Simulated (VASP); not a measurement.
Set up this calculation in VASP 6.6.1, as the native input.

```
Task                   : single point
Functional             : PBE
Potentials or basis    : VASP PAW PBE potentials, release 64 (Mo_sv, Te)
Cutoff                 : 400 eV
k mesh                 : 6 × 6 × 1
Occupations            : fermi-dirac, width 0.05 eV
Spin                   : no spin polarisation
Dipole correction      : yes
Further INCAR settings : ALGO = Normal; EDIFF = 1e-06; NBANDS = 20; NELMDL = -8
```

The structure of Te2Mo lies in POSCAR:

```
Te2Mo
1.0
    3.5613614769      0.0000000000      0.0000000000
   -1.7806807384      3.0842295110      0.0000000000
    0.0000000000      0.0000000000     31.5341825584
Mo Te
1 2
Direct
    0.3333333333      0.6666666667      0.2854045759
    0.6666666667      0.3333333333      0.3421377290
    0.6666666667      0.3333333333      0.2286714228
```

One way to write it, as run:

INCAR

```
SYSTEM = Te2Mo
ALGO = Normal
DIPOL = 0.5 0.5 0.285
EDIFF = 1E-6
ENCUT = 400
GGA = PE
GGA_COMPAT = .False.
IDIPOL = 3
ISIF = 2
ISMEAR = -1
LASPH = .True.
LCHARG = .False.
LDIPOL = .True.
LREAL = .False.
LWAVE = .False.
NBANDS = 20
NELM = 120
NELMDL = -8
PREC = Accurate
SIGMA = 0.05
```

KPOINTS

```
k-points
0
Gamma
  6 6 1
  0 0 0
```

Potentials or basis: VASP PAW PBE potentials, release 64 (Mo_sv, Te).

Run with:

```sh
$ cat potpaw_PBE.64/Mo_sv/POTCAR potpaw_PBE.64/Te/POTCAR > POTCAR
$ mpirun -np 1 vasp_std > vasp.out
```

It gave:

```json
{
  "Largest force": "0.246 eV/Å",
  "Band gap on the k mesh": "1.04 eV"
}
```

Caveat: spin-orbit coupling is left out, which moves the levels of the heavy elements.

It took 57 s on 1 thread of Intel Xeon 8481C (shared host), peak memory 0.33 GiB.
